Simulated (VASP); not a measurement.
# VC15O32 (a cell with a defect) in VASP: single point with PBE

Aim: the single point of VC15O32 (a cell with a defect) with PBE.

Everything below comes from runs of VASP 6.6.1. Logs are shortened: lines on timing, memory, paths and dates and some standing lists are left out, and cuts for length are marked.

### Step 1. The cell of the first run

The cell holds a defect, 48 atoms: a = 7.763 Å, b = 7.763 Å, c = 7.763 Å, α = 125.54°, β = 125.54°, γ = 80.64°.

### Step 2. Single point, PBE

The input, INCAR:

```
SYSTEM = VC15O32
PREC = Accurate
ENCUT = 520
EDIFF = 1E-7
ISMEAR = -1
SIGMA = 0.01
LREAL = Auto
LASPH = .True.
NELM = 100
ALGO = Normal
ISIF = 2
LWAVE = .False.
LCHARG = .False.
GGA = PE
NELECT = 264.0
NBANDS = 162
```

The input, KPOINTS:

```
Automatic mesh
0
Gamma
  4 4 4
  0 0 0
```

The input, POSCAR:

```
VC15O32
1.0
   -3.5518000000      3.5518000000      5.9184000000
    3.5518000000     -3.5518000000      5.9184000000
    3.5518000000      3.5518000000     -5.9184000000
V C O
1 15 32
Direct
    0.0000000000      0.0000000000      0.0000000000
    0.0000000000      0.0000000000      0.5000000000
    0.0000000000      0.5000000000      0.0000000000
    0.0000000000      0.5000000000      0.5000000000
    0.5000000000      0.0000000000      0.0000000000
    0.5000000000      0.0000000000      0.5000000000
    0.5000000000      0.5000000000      0.0000000000
    0.5000000000      0.5000000000      0.5000000000
    0.3750000000      0.1250000000      0.2500000000
    0.3750000000      0.1250000000      0.7500000000
    0.3750000000      0.6250000000      0.2500000000
    0.3750000000      0.6250000000      0.7500000000
    0.8750000000      0.1250000000      0.2500000000
    0.8750000000      0.1250000000      0.7500000000
    0.8750000000      0.6250000000      0.2500000000
    0.8750000000      0.6250000000      0.7500000000
    0.1875000000      0.1695000000      0.2320000000
    0.1875000000      0.1695000000      0.7320000000
    0.1875000000      0.6695000000      0.2320000000
    0.1875000000      0.6695000000      0.7320000000
    0.6875000000      0.1695000000      0.2320000000
    0.6875000000      0.1695000000      0.7320000000
    0.6875000000      0.6695000000      0.2320000000
    0.6875000000      0.6695000000      0.7320000000
    0.3305000000      0.0625000000      0.0180000000
    0.3305000000      0.0625000000      0.5180000000
    0.3305000000      0.5625000000      0.0180000000
    0.3305000000      0.5625000000      0.5180000000
    0.8305000000      0.0625000000      0.0180000000
    0.8305000000      0.0625000000      0.5180000000
    0.8305000000      0.5625000000      0.0180000000
    0.8305000000      0.5625000000      0.5180000000
    0.4375000000      0.4555000000      0.2680000000
    0.4375000000      0.4555000000      0.7680000000
    0.4375000000      0.9555000000      0.2680000000
    0.4375000000      0.9555000000      0.7680000000
    0.9375000000      0.4555000000      0.2680000000
    0.9375000000      0.4555000000      0.7680000000
    0.9375000000      0.9555000000      0.2680000000
    0.9375000000      0.9555000000      0.7680000000
    0.0445000000      0.3125000000      0.4820000000
    0.0445000000      0.3125000000      0.9820000000
    0.0445000000      0.8125000000      0.4820000000
    0.0445000000      0.8125000000      0.9820000000
    0.5445000000      0.3125000000      0.4820000000
    0.5445000000      0.3125000000      0.9820000000
    0.5445000000      0.8125000000      0.4820000000
    0.5445000000      0.8125000000      0.9820000000
```

Potentials or basis: VASP PAW PBE potentials, release 64 (V_sv, C, O).

Command:

```bash
$ cat potpaw_PBE.64/V_sv/POTCAR potpaw_PBE.64/C/POTCAR potpaw_PBE.64/O/POTCAR > POTCAR
$ mpirun -np 1 vasp_std > vasp.out
```

OUTCAR:

```text
SYSTEM = VC15O32
   PREC = Accurate
   ENCUT = 520
   EDIFF = 1E-7
   ISMEAR = -1
   LREAL = Auto
   LASPH = .True.
   NELM = 100
   ISIF = 2
   GGA = PE
   NELECT = 264.0

 ion  position               nearest neighbor table
   1  0.000  0.000  0.000-  40 1.38  29 1.38  17 1.38  44 1.38   9 2.31  13 2.31  14 2.31  16 2.31

   2  0.000  0.000  0.500-  39 1.38  30 1.38  18 1.38  43 1.38
   3  0.000  0.500  0.000-  38 1.38  31 1.38  19 1.38  42 1.38
   4  0.000  0.500  0.500-  37 1.38  32 1.38  20 1.38  41 1.38
   5  0.500  0.000  0.000-  36 1.38  25 1.38  21 1.38  48 1.38
   6  0.500  0.000  0.500-  35 1.38  26 1.38  22 1.38  47 1.38
   7  0.500  0.500  0.000-  34 1.38  27 1.38  23 1.38  46 1.38
   8  0.500  0.500  0.500-  33 1.38  28 1.38  24 1.38  45 1.38
   9  0.375  0.125  0.250-  25 1.38  17 1.38  35 1.38  45 1.38   1 2.31
  10  0.375  0.125  0.750-  26 1.38  18 1.38  36 1.38  46 1.38
  11  0.375  0.625  0.250-  27 1.38  19 1.38  33 1.38  47 1.38
  12  0.375  0.625  0.750-  28 1.38  20 1.38  34 1.38  48 1.38
  13  0.875  0.125  0.250-  29 1.38  21 1.38  39 1.38  41 1.38   1 2.31
  14  0.875  0.125  0.750-  30 1.38  22 1.38  40 1.38  42 1.38   1 2.31
  15  0.875  0.625  0.250-  31 1.38  23 1.38  37 1.38  43 1.38
  16  0.875  0.625  0.750-  32 1.38  24 1.38  38 1.38  44 1.38   1 2.31
  17  0.188  0.169  0.232-   1 1.38   9 1.38
  18  0.188  0.169  0.732-   2 1.38  10 1.38
  19  0.188  0.669  0.232-   3 1.38  11 1.38
  20  0.188  0.669  0.732-   4 1.38  12 1.38
  21  0.688  0.169  0.232-   5 1.38  13 1.38
  22  0.688  0.169  0.732-   6 1.38  14 1.38
[... 24 lines left out ...]
  47  0.544  0.812  0.482-   6 1.38  11 1.38
  48  0.544  0.812  0.982-   5 1.38  12 1.38

  LATTYP: Found a body centered tetragonal cell.
 ALAT       =     7.1036000000
 C/A-ratio  =     1.6663100400

  Lattice vectors:

 A1 = (  -3.5518000000,   3.5518000000,   5.9184000000)
 A2 = (   3.5518000000,  -3.5518000000,   5.9184000000)
 A3 = (   3.5518000000,   3.5518000000,  -5.9184000000)

Analysis of symmetry for initial positions (statically):
=====================================================================
 Subroutine PRICEL returns:
 Original cell was already a primitive cell.

 Routine SETGRP: Setting up the symmetry group for a
 body centered tetragonal supercell.

 Subroutine GETGRP returns: Found  4 space group operations
 (whereof  4 operations were pure point group operations)
 out of a pool of 16 trial point group operations.

The static configuration has the point symmetry S_4 .

Analysis of symmetry for dynamics (positions and initial velocities):
=====================================================================
 Subroutine PRICEL returns:
 Original cell was already a primitive cell.

 Routine SETGRP: Setting up the symmetry group for a
 body centered tetragonal supercell.

 Subroutine GETGRP returns: Found  4 space group operations
 (whereof  4 operations were pure point group operations)
 out of a pool of 16 trial point group operations.

The dynamic configuration has the point symmetry S_4 .

 Subroutine INISYM returns: Found  4 space group operations
 (whereof  4 operations are pure point group operations),
 and found     1 'primitive' translations

----------------------------------------------------------------------------------------

                                     Primitive cell

  volume of cell :     298.6492

  direct lattice vectors                    reciprocal lattice vectors
    -3.551800000  3.551800000  5.918400000     0.000000000  0.140773692  0.084482293
     3.551800000 -3.551800000  5.918400000     0.140773692  0.000000000  0.084482293
     3.551800000  3.551800000 -5.918400000     0.140773692  0.140773692  0.000000000

  length of vectors
     7.762604269  7.762604269  7.762604269     0.164178227  0.164178227  0.199084065

  position of ions in fractional coordinates (direct lattice)
     0.000000000  0.000000000  0.000000000
     1.000000000  1.000000000  0.500000000
     0.000000000  0.500000000  0.000000000
     0.000000000  0.500000000  0.500000000
     0.500000000  0.000000000  0.000000000
     0.500000000  0.000000000  0.500000000
[... 40 lines left out ...]
     0.544500000  0.812500000  0.482000000
     0.544500000  0.812500000  0.982000000

  ion indices of the primitive-cell ions
   primitive index   ion index
                 1           1
                 2           2
                 3           3
                 4           4
                 5           5
                 6           6
[... 40 lines left out ...]
                47          47
                48          48

----------------------------------------------------------------------------------------

 KPOINTS: Automatic mesh

Automatic generation of k-mesh.
 Grid dimensions read from file:
 generate k-points for:    4    4    4

 Generating k-lattice:

  Cartesian coordinates                     Fractional coordinates (reciprocal lattice)
     0.000000000  0.035193423  0.021120573     0.250000000  0.000000000 -0.000000000
     0.035193423  0.000000000  0.021120573     0.000000000  0.250000000 -0.000000000
     0.035193423  0.035193423  0.000000000     0.000000000  0.000000000  0.250000000

  Length of vectors
     0.041044557  0.041044557  0.049771016

  Shift w.r.t. Gamma in fractional coordinates (k-lattice)
     0.000000000  0.000000000  0.000000000

 Subroutine IBZKPT returns following result:
 ===========================================

 Found     14 irreducible k-points:

 Following reciprocal coordinates:
            Coordinates               Weight
  0.000000  0.000000  0.000000      1.000000
  0.250000  0.000000 -0.000000      8.000000
  0.500000  0.000000 -0.000000      4.000000
  0.250000  0.250000 -0.000000      8.000000
  0.500000  0.250000 -0.000000      8.000000
 -0.250000  0.500000 -0.000000      8.000000
 -0.250000  0.250000  0.000000      4.000000
  0.500000  0.500000 -0.000000      2.000000
  0.250000  0.250000  0.250000      2.000000
 -0.250000  0.250000  0.250000      4.000000
  0.500000  0.500000  0.250000      4.000000
 -0.250000  0.500000  0.250000      8.000000
 -0.250000 -0.250000  0.250000      2.000000
  0.500000  0.500000  0.500000      1.000000
   k-points           NKPTS =     14   k-points in BZ     NKDIM =     14   number of bands    NBANDS=    162
   number of dos      NEDOS =    301   number of ions     NIONS =     48
   total plane-waves  NPLWV = 216000
   dimension x,y,z NGX =    60 NGY =   60 NGZ =   60
   dimension x,y,z NGXF=   120 NGYF=  120 NGZF=  120
   ions per type =               1  15  32
   NGX,Y,Z   is equivalent  to a cutoff of  12.85, 12.85, 12.85 a.u.
   NGXF,Y,Z  is equivalent  to a cutoff of  25.70, 25.70, 25.70 a.u.
 SYSTEM =  VC15O32
   PREC   = accura    normal or accurate (medium, high low for compatibility)
   ISTART =      0    job   : 0-new  1-cont  2-samecut
   ICHARG =      2    charge: 1-file 2-atom 10-const
   ISPIN  =      1    spin polarized calculation?
   LNONCOLLINEAR =      F non collinear calculations
   LSORBIT =      F    spin-orbit coupling
   LASPH  =      T    aspherical Exc in radial PAW
   ENCUT  =  520.0 eV  38.22 Ry    6.18 a.u.  14.43 14.43 14.43*2*pi/ulx,y,z
   NELM   =    100;   NELMIN=  2; NELMDL= -5     # of ELM steps
   EDIFF  = 0.1E-06   stopping-criterion for ELM
   LREAL  =      T    real-space projection
   EDIFFG = 0.1E-05   stopping-criterion for IOM
   NSW    =      0    number of steps for IOM
   IBRION =     -1    ionic relax: 0-MD 1-quasi-New 2-CG
   NFREE  =      0    steps in history (QN), initial steepest desc. (CG)
   ISIF   =      2    stress and relaxation
   ISYM   =      2    0-nonsym 1-usesym 2-fastsym
   POTIM  = 0.5000    time-step for ionic-motion
   TEBEG  =    0.0;   TEEND  =   0.0 temperature during run
   PSTRESS=    0.0 pullay stress
   NELECT =     264.0000    total number of electrons
   NUPDOWN=      -1.0000    fix difference up-down
   EMIN   =  10.00;   EMAX   =-10.00  energy-range for DOS
   EFERMI =   0.00;   METHOD = LEGACY
   ISMEAR =    -1;   SIGMA  =   0.01  broadening in eV -4-tet -1-fermi 0-gaus
   EFERMI_NEDOS =   21; number of points for ismear=-14 and -15
   IALGO  =     38    algorithm
   IMIX   =      4    mixing-type and parameters
     AMIX     =   0.40;   BMIX     =  1.00
     AMIX_MAG =   1.60;   BMIX_MAG =  1.00
  volume/ion in A,a.u.               =       6.22        41.99
  Fermi-wavevector in a.u.,A,eV,Ry     =   1.571167  2.969075 33.586879  2.468566
  Thomas-Fermi vector in A             =   2.672791
   LORBIT       =      0    0 simple, 1 ext, 2 COOP (PROOUT), +10 PAW based schemes
   GGA     = PE    functional components
   LHFCALC =     F    Hartree Fock is set to
   AEXX    =    0.0000 exact exchange contribution
   IVDW    =     0    specifies the selected vdW correction
   LEPSILON=     F    determine dielectric tensor
   LRPA    =     F    only Hartree local field effects (RPA)
 non-spin polarized calculation
  energy-cutoff  :      520.00
  volume of cell :      298.65
 maximum number of plane-waves:      8072
 NGX is ok and might be reduce to    60

 number of electron     263.9999893 magnetization

 Free energy of the ion-electron system (eV)
  ---------------------------------------------------
  ext. energy  EPLUGINS =         0.00000000
  ---------------------------------------------------
  free energy    TOTEN  =      -328.09849240 eV

  energy without entropy =     -328.09849240  energy(sigma->0) =     -328.09849240

 E-fermi :   5.8010     XC(G=0): -12.6713

 val. band max:        5.4590818647   @ k =  -0.2500   0.5000   0.2500
 cond. band min:       9.9658123016   @ k =   0.0000   0.0000   0.0000
 fundamental gap:      4.5067304369
 Fermi energy:         5.8010060075

 k-point     1 :       0.0000    0.0000    0.0000
  band No.  band energies     occupation
      1     -58.0078      2.00000
      2     -33.5589      2.00000
      3     -33.5589      2.00000
      4     -33.0505      2.00000
      5     -19.8662      2.00000
      6     -18.6433      2.00000
[... 136 lines left out ...]
    143      14.7678      0.00000
    144      14.7678      0.00000

 k-point     2 :       0.2500    0.0000   -0.0000
  band No.  band energies     occupation
      1     -58.0078      2.00000
      2     -33.5589      2.00000
      3     -33.5589      2.00000
      4     -33.0505      2.00000
      5     -19.7332      2.00000
      6     -18.8599      2.00000
[... 1900 lines left out ...]
    143      14.8094      0.00000
    144      14.8094      0.00000
 [bands above 144 left out]

------------------------ aborting loop because EDIFF is reached ----------------------------------------

  FORCE on cell =-STRESS in cart. coord.  units (eV):
  Direction    XX          YY          ZZ          XY          YZ          ZX
  --------------------------------------------------------------------------------------
  -------------------------------------------------------------------------------------
  Total      121.2889136    121.2889136    130.7675175      0.0000019     -0.0000000      0.0000000
  in kB      650.6843737    650.6843737    701.5346887      0.0000100     -0.0000000      0.0000000
  external PRESSURE =     667.6344787 kB  Pullay stress =       0.0000000 kB

 VOLUME and BASIS-vectors are now :
 -----------------------------------------------------------------------------
  energy-cutoff  :      520.00
  volume of cell :      298.65
      direct lattice vectors                 reciprocal lattice vectors
    -3.551800000  3.551800000  5.918400000     0.000000000  0.140773692  0.084482293
     3.551800000 -3.551800000  5.918400000     0.140773692  0.000000000  0.084482293
     3.551800000  3.551800000 -5.918400000     0.140773692  0.140773692  0.000000000

 POSITION                                       TOTAL-FORCE (eV/Angst)
 -----------------------------------------------------------------------------------
      0.00000      0.00000      0.00000         0.000000     -0.000000      0.000000
      1.77590      1.77590     -2.95920         0.200994      0.360901     -0.145157
      1.77590     -1.77590      2.95920         0.360901     -0.200994      0.145157
      3.55180      0.00000      0.00000         0.000000     -0.000000      0.349291
     -1.77590      1.77590      2.95920        -0.360901      0.200994      0.145157
      0.00000      3.55180      0.00000         0.000000     -0.000000     -0.349291
[... 40 lines left out ...]
      2.66385      0.76009      5.17860         0.196934     -1.180044      0.221042
      4.43975      2.53599      2.21940         0.126188     -1.334329      0.042469
 -----------------------------------------------------------------------------------
    total drift:                                0.000006      0.000005      0.000008

  FREE ENERGIE OF THE ION-ELECTRON SYSTEM (eV)
  ---------------------------------------------------
  free  energy   TOTEN  =      -328.0984924039 eV

  energy  without entropy=     -328.0984924039  energy(sigma->0) =     -328.09849240
```

Run time: 38 min. Hardware: 1 thread of Intel Xeon Platinum 8488C (Sapphire Rapids), shared host; peak memory 0.75 GiB.

Results:

```
Free energy   : -328.0985 eV
Largest force : 29.129 eV/Å
```

Forces in eV/Å, atoms in the order of the input:
```
V     0.000   0.000   0.000
C     0.201   0.361  -0.145
C     0.361  -0.201   0.145
C     0.000   0.000   0.349
C    -0.361   0.201   0.145
C     0.000   0.000  -0.349
C     0.000   0.000   0.000
C    -0.201  -0.361  -0.145
C     0.296   2.393   1.954
C     0.298   0.056  -0.008
C    -0.298  -0.056  -0.008
C    -0.056   0.298   0.008
C     2.393  -0.296  -1.954
C    -0.296  -2.393   1.954
C     0.056  -0.298   0.008
C    -2.393   0.296  -1.954
O    14.680  19.229  16.225
O    -1.334  -0.126  -0.042
O    -1.248  -0.101  -0.021
O    -1.180  -0.197  -0.221
O    -1.018   0.141  -0.151
O    -1.461   0.509   0.045
O    -1.274   0.116   0.046
O    -0.970   0.449   0.401
O     0.449   0.970  -0.401
O    -0.197   1.180   0.221
O     0.116   1.274  -0.046
O    -0.101   1.248   0.021
O    19.229 -14.680 -16.225
O     0.141   1.018   0.151
O    -0.126   1.334   0.042
O     0.509   1.461  -0.045
O     1.334   0.126  -0.042
O     1.274  -0.116   0.046
O     1.461  -0.509   0.045
O     1.248   0.101  -0.021
O     1.180   0.197  -0.221
O     1.018  -0.141  -0.151
O     0.970  -0.449   0.401
O   -14.680 -19.229  16.225
O    -0.509  -1.461  -0.045
O    -0.449  -0.970  -0.401
O     0.101  -1.248   0.021
O   -19.229  14.680 -16.225
O    -0.141  -1.018   0.151
O    -0.116  -1.274  -0.046
O     0.197  -1.180   0.221
O     0.126  -1.334   0.042
```

Levels at points of the mesh, in eV from the Fermi level:
| k point | band 129 | band 130 | band 131 | band 132 | band 133 | band 134 | band 135 | band 136 |
| --- | --- | --- | --- | --- | --- | --- | --- | --- |
| (0.00, 0.00, 0.00) | -0.46 | -0.44 | -0.44 | -0.39 | 4.16 | 5.53 | 6.71 | 7.30 |
| (0.50, 0.00, 0.00) | -0.58 | -0.54 | -0.42 | -0.39 | 4.21 | 5.48 | 7.41 | 7.56 |
| (0.50, 0.50, 0.00) | -0.60 | -0.54 | -0.51 | -0.49 | 4.21 | 5.45 | 7.53 | 7.54 |
| (0.50, 0.50, 0.50) | -0.55 | -0.45 | -0.45 | -0.38 | 4.27 | 5.44 | 7.79 | 7.79 |

Caveat: the cell carries a net charge on a neutralising background, which shifts energy and pressure; the cell is charged against a uniform background, so pressure and absolute levels hang on convention; atoms lie so close that the PAW spheres overlap strongly, which falsifies energies and pressures.
